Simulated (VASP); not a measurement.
# RbHN2 (R-3m) in VASP: further runs

RbHN2 is run at these levels: PBE; tasks: single point.

All numbers are computed with VASP 6.6.1; they aren't measurements. Logs are shortened: lines on timing, memory, paths and dates and some standing lists are left out, and cuts for length are marked.

## Step 1: The cell of the first run

Symmetry: R-3m, No. 166, trigonal system. Conventional cell: a = 3.438 Å, b = 3.438 Å, c = 17.047 Å, α = 90.00°, β = 90.00°, γ = 120.00°. N (site symmetry 3m) has 3 H at 2.31 Å and 3 Rb at 2.59 Å and 3 N at 3.09 Å within 3.1 Å. Within 3.1 Å of H (site symmetry -3m) lie 6 N at 2.31 Å. Rb (site symmetry -3m) has 6 N at 2.59 Å and 6 Rb at 3.44 Å and 6 H at 3.47 Å within 3.5 Å.

## Step 2: Single point, PBE

Input file INCAR:

```
SYSTEM = RbHN2
PREC = Accurate
ENCUT = 600
EDIFF = 1E-6
ISMEAR = -1
SIGMA = 0.1
LREAL = .False.
LASPH = .True.
NELM = 120
ALGO = Normal
ISIF = 2
LWAVE = .False.
LCHARG = .False.
GGA = PE
NBANDS = 18
GGA_COMPAT = .False.
```

Input file KPOINTS:

```
regular mesh
0
Gamma
  6 6 6
  0 0 0
```

Input file POSCAR:

```
RbHN2
1.0
    1.7190090000      2.9774110000      0.0000000000
   -1.7190090000      2.9774110000      0.0000000000
   -1.7190090000      0.9924670000      5.6822520000
N H Rb
2 1 1
Direct
    0.2361000000      0.5278000000      0.7083000000
    0.7639000000      0.4722000000      0.2917000000
    0.5000000000      0.0000000000      0.5000000000
    0.0000000000      0.0000000000      0.0000000000
```

Potentials or basis: VASP PAW PBE potentials, release 64 (N, H, Rb_sv).

Launch:

```bash
> cat potpaw_PBE.64/N/POTCAR potpaw_PBE.64/H/POTCAR potpaw_PBE.64/Rb_sv/POTCAR > POTCAR
> mpirun -np 1 vasp_std > vasp.out
```

OUTCAR:

```text
SYSTEM = RbHN2
   PREC = Accurate
   ENCUT = 600
   EDIFF = 1E-6
   ISMEAR = -1
   LREAL = .False.
   LASPH = .True.
   NELM = 120
   ISIF = 2
   GGA = PE

 ion  position               nearest neighbor table
   1  0.236  0.528  0.708-   4 2.59   4 2.59   4 2.59
   2  0.764  0.472  0.292-   4 2.59   4 2.59   4 2.59
   3  0.500  0.000  0.500-
   4  0.000  0.000  0.000-   1 2.59   2 2.59   2 2.59   1 2.59   2 2.59   1 2.59

  LATTYP: Found a trigonal (rhomboedric) cell.
 ALAT       =     6.0189675593
 COS(alpha) =     0.8368668240

  Lattice vectors:

 A1 = (   1.7190090000,   0.9924670000,   5.6822520000)
 A2 = (  -1.7190090000,   0.9924670000,   5.6822520000)
 A3 = (   0.0000000000,  -1.9849440000,   5.6822520000)

Analysis of symmetry for initial positions (statically):
=====================================================================
 Subroutine PRICEL returns:
 Original cell was already a primitive cell.

 Routine SETGRP: Setting up the symmetry group for a
 trigonal (rhombohedral) supercell.

 Subroutine GETGRP returns: Found 12 space group operations
 (whereof 12 operations were pure point group operations)
 out of a pool of 12 trial point group operations.

The static configuration has the point symmetry D_3d.

Analysis of symmetry for dynamics (positions and initial velocities):
=====================================================================
 Subroutine PRICEL returns:
 Original cell was already a primitive cell.

 Routine SETGRP: Setting up the symmetry group for a
 trigonal (rhombohedral) supercell.

 Subroutine GETGRP returns: Found 12 space group operations
 (whereof 12 operations were pure point group operations)
 out of a pool of 12 trial point group operations.

The dynamic configuration has the point symmetry D_3d.

 Subroutine INISYM returns: Found 12 space group operations
 (whereof 12 operations are pure point group operations),
 and found     1 'primitive' translations

----------------------------------------------------------------------------------------

                                     Primitive cell

  volume of cell :      58.1658

  direct lattice vectors                    reciprocal lattice vectors
[... 87 lines left out ...]
   LSORBIT =      F    spin-orbit coupling
   LASPH  =      T    aspherical Exc in radial PAW
   ENCUT  =  600.0 eV  44.10 Ry    6.64 a.u.   6.87  6.87 12.02*2*pi/ulx,y,z
   NELM   =    120;   NELMIN=  2; NELMDL= -5     # of ELM steps
   EDIFF  = 0.1E-05   stopping-criterion for ELM
   LREAL  =      F    real-space projection
   EDIFFG = 0.1E-04   stopping-criterion for IOM
   NSW    =      0    number of steps for IOM
   IBRION =     -1    ionic relax: 0-MD 1-quasi-New 2-CG
   NFREE  =      0    steps in history (QN), initial steepest desc. (CG)
   ISIF   =      2    stress and relaxation
   ISYM   =      2    0-nonsym 1-usesym 2-fastsym
   POTIM  = 0.5000    time-step for ionic-motion
   TEBEG  =    0.0;   TEEND  =   0.0 temperature during run
   PSTRESS=    0.0 pullay stress
   NELECT =      20.0000    total number of electrons
   NUPDOWN=      -1.0000    fix difference up-down
   EMIN   =  10.00;   EMAX   =-10.00  energy-range for DOS
   EFERMI =   0.00;   METHOD = LEGACY
   ISMEAR =    -1;   SIGMA  =   0.10  broadening in eV -4-tet -1-fermi 0-gaus
   EFERMI_NEDOS =   21; number of points for ismear=-14 and -15
   IALGO  =     38    algorithm
   IMIX   =      4    mixing-type and parameters
     AMIX     =   0.40;   BMIX     =  1.00
     AMIX_MAG =   1.60;   BMIX_MAG =  1.00
  volume/ion in A,a.u.               =      14.54        98.13
  Fermi-wavevector in a.u.,A,eV,Ry     =   1.146909  2.167344 17.897112  1.315401
  Thomas-Fermi vector in A             =   2.283591
   LORBIT       =      0    0 simple, 1 ext, 2 COOP (PROOUT), +10 PAW based schemes
   GGA     = PE    functional components
   LHFCALC =     F    Hartree Fock is set to
   AEXX    =    0.0000 exact exchange contribution
   IVDW    =     0    specifies the selected vdW correction
   LEPSILON=     F    determine dielectric tensor
   LRPA    =     F    only Hartree local field effects (RPA)
 non-spin polarized calculation
  energy-cutoff  :      600.00
  volume of cell :       58.17
 maximum number of plane-waves:      1952
   NGX = 13   NGY = 13   NGZ = 25

 number of electron      19.9999999 magnetization

 Free energy of the ion-electron system (eV)
  ---------------------------------------------------
  ext. energy  EPLUGINS =         0.00000000
  ---------------------------------------------------
  free energy    TOTEN  =        -9.61009139 eV

  energy without entropy =       -9.42176319  energy(sigma->0) =       -9.51592729

 E-fermi :   0.0328     XC(G=0):  -9.3717

 val. band max:        0.0181366318   @ k =   0.0000  -0.1667   0.3333
 cond. band min:       0.0341260835   @ k =  -0.0000  -0.3333   0.1667
 fundamental gap:      0.0159894517
 Fermi energy:         0.0328032694

 k-point     1 :       0.0000    0.0000    0.0000
  band No.  band energies     occupation
      1     -25.4332      2.00000
      2     -12.8561      2.00000
      3     -12.4592      2.00000
      4      -8.6587      2.00000
      5      -8.6587      2.00000
      6      -7.9331      2.00000
[... 481 lines left out ...]
      5      -9.0409      2.00000
      6      -8.6190      2.00000
[... 10 lines left out ...]
     17      11.6712      0.00000
     18      11.8111      0.00000

 [... further k-points ...]

------------------------ aborting loop because EDIFF is reached ----------------------------------------

  FORCE on cell =-STRESS in cart. coord.  units (eV):
  Direction    XX          YY          ZZ          XY          YZ          ZX
  --------------------------------------------------------------------------------------
  -------------------------------------------------------------------------------------
  Total        0.3835656      0.3835656     -1.8190426      0.0000000      0.0000011     -0.0000000
  in kB       10.5653230     10.5653236    -50.1055727      0.0000000      0.0000294     -0.0000000
  external PRESSURE =      -9.6583087 kB  Pullay stress =       0.0000000 kB

 VOLUME and BASIS-vectors are now :
 -----------------------------------------------------------------------------
  energy-cutoff  :      600.00
  volume of cell :       58.17
      direct lattice vectors                 reciprocal lattice vectors
     1.719009000  2.977411000  0.000000000     0.290865260  0.167931132  0.058662286
    -1.719009000  2.977411000  0.000000000    -0.290865260  0.167931132 -0.117324277
    -1.719009000  0.992467000  5.682252000     0.000000000  0.000000000  0.175986563

 POSITION                                       TOTAL-FORCE (eV/Angst)
 -----------------------------------------------------------------------------------
     -1.71901      2.97741      4.02474        -0.000000      0.000001     -2.277966
      0.00000      3.96988      1.65751         0.000000     -0.000001      2.277966
      0.00000      1.98494      2.84113        -0.000000      0.000000      0.000000
      0.00000      0.00000      0.00000        -0.000000     -0.000000      0.000000
 -----------------------------------------------------------------------------------
    total drift:                               -0.000000      0.000000      0.000000

  FREE ENERGIE OF THE ION-ELECTRON SYSTEM (eV)
  ---------------------------------------------------
  free  energy   TOTEN  =        -9.6100913939 eV

  energy  without entropy=       -9.4217631876  energy(sigma->0) =       -9.51592729
```

OSZICAR:

```text
N       E                     dE             d eps       ncg     rms          rms(c)
DAV:   1     0.875607884039E+02    0.87561E+02   -0.10694E+04  1152   0.115E+03
DAV:   2    -0.464250137210E+01   -0.92203E+02   -0.89047E+02  1524   0.222E+02
DAV:   3    -0.101248833844E+02   -0.54824E+01   -0.53731E+01  1542   0.486E+01
DAV:   4    -0.102497369142E+02   -0.12485E+00   -0.12464E+00  1774   0.608E+00
DAV:   5    -0.102511753736E+02   -0.14385E-02   -0.14383E-02  1584   0.554E-01    0.802E+00
DAV:   6    -0.960734655975E+01    0.64383E+00   -0.14934E+00  1284   0.722E+00    0.502E+00
DAV:   7    -0.960849352995E+01   -0.11470E-02   -0.13962E-01  1330   0.242E+00    0.276E+00
DAV:   8    -0.961026140882E+01   -0.17679E-02   -0.22124E-02  1378   0.106E+00    0.285E-01
DAV:   9    -0.960997874720E+01    0.28266E-03   -0.26126E-03  1584   0.347E-01    0.112E-01
DAV:  10    -0.961006342435E+01   -0.84677E-04   -0.55530E-04  1342   0.159E-01    0.244E-02
DAV:  11    -0.961008456605E+01   -0.21142E-04   -0.51193E-05  1478   0.485E-02    0.115E-02
DAV:  12    -0.961009082578E+01   -0.62597E-05   -0.61683E-06  1308   0.172E-02    0.482E-03
DAV:  13    -0.961009139387E+01   -0.56809E-06   -0.84574E-07  1202   0.723E-03
   1 F= -.96100914E+01 E0= -.95159273E+01  d E =-.188328E+00
```

stdout:

```text
POSCAR found type information on POSCAR N H Rb
 POSCAR found :  3 types and       4 ions
 scaLAPACK will be used
 LDA part: xc-table for (Slater+PW92), standard interpolation
 POSCAR, INCAR and KPOINTS ok, starting setup
 FFT: planning ... GRIDC
 FFT: planning ... GRID_SOFT
 FFT: planning ... GRID
 WAVECAR not read
 entering main loop
```

It took 33 s on 1 thread of Intel Xeon 8481C, shared host; peak memory 0.21 GiB.

What came out:

| Item | Value |
| --- | --- |
| Free energy | -9.6101 eV |
| Pressure | -1.0 GPa |
| Largest force | 2.278 eV/Å |
| Band gap on the k mesh | zero (bands 10 and 11 overlap by 0.50 eV) |

Forces in eV/Å, atoms in the order of the input:
```
N    0.000  0.000 -2.278
N    0.000  0.000  2.278
H    0.000  0.000  0.000
Rb   0.000  0.000  0.000
```

Levels at points of the mesh, in eV from the Fermi level:
| k point | band 8 | band 9 | band 10 | band 11 | band 12 | band 13 |
| --- | --- | --- | --- | --- | --- | --- |
| (0.00, 0.00, 0.00) | -0.22 | -0.22 | 0.46 | 0.46 | 0.61 | 1.83 |
| (0.50, 0.00, 0.00) | -1.84 | -0.83 | -0.67 | 0.51 | 0.63 | 2.86 |
| (0.00, 0.50, 0.00) | -0.67 | -0.43 | -0.17 | -0.04 | 0.22 | 2.38 |
| (0.00, 0.00, 0.50) | -0.40 | -0.02 | -0.02 | 0.25 | 0.25 | 2.50 |

Caveat: the stress differs along the axes, from -5 to 1 GPa; forces of over 1 eV/Å act on the atoms, so gaps and moduli don't describe the material at rest.

(Part 1 of 2 ends here.)

The gap in the log of VASP goes by the Fermi energy; the results here count the filled bands.